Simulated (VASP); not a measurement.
Ca:

```
Ca
1.0
     0.00000    3.67265    3.67265
     3.67265    0.00000    3.67265
     3.67265    3.67265    0.00000
Ca
2
Direct
  0.50000 0.50000 0.50000
  0.75000 0.75000 0.75000
```

This isn't the form of Ca at room conditions, which is fcc.

```yaml
Program: VASP 6.6.1
Task: relaxation of cell and atoms
Functional: PBEsol
Potentials_or_basis: VASP PAW PBE potentials, release 64 (Ca_sv)
Cutoff: 600 eV
k_mesh: 14 × 14 × 14
Occupations: gaussian, width 0.1 eV
Spin: no spin polarisation
```

At the start: pressure 2.3 GPa; volume 49.54 Å³/atom.

Q: How do energy, volume and symmetry change on relaxing?

A: Over 4 steps the energy falls by 163.7 meV/atom and the volume is 75.21 Å³/atom (+51.8 %); space group Fd-3m (No. 227, to 0.1 Å) before and after.

The path:
| step | energy change (eV) | largest force (eV/Å) | pressure (GPa) | volume (Å³) |
| --- | --- | --- | --- | --- |
| 1 | 0.0000 | 0.0000 | 2.30 | 99.08 |
| 2 | -0.1321 | 0.0000 | 1.71 | 109.62 |
| 3 | -0.3213 | 0.0000 | 0.14 | 145.69 |
| 4 | -0.3275 | 0.0000 | -0.02 | 150.43 |

Final structure:
```yaml
crystal:
  lattice:
    - [0.00000, 4.22118, 4.22118]
    - [4.22118, 0.00000, 4.22118]
    - [4.22118, 4.22118, 0.00000]
  atoms:
    - { symbol: Ca, position: [0.50000, 0.50000, 0.50000] }
    - { symbol: Ca, position: [0.75000, 0.75000, 0.75000] }
```

Caveat: the volume moved by over 15 % at a fixed basis, so the end points are rough; the PAW data sets were made with another functional, which shifts forces and pressure a little.

Cost: the PBEsol cell relaxation behind this (2 atoms in its input) took 15 min of wall time on one MPI rank of Intel Xeon 6975P-C (Granite Rapids). The command was `mpirun -np 1 vasp_std > vasp.out`. The host was shared with other jobs, which can slow a run.
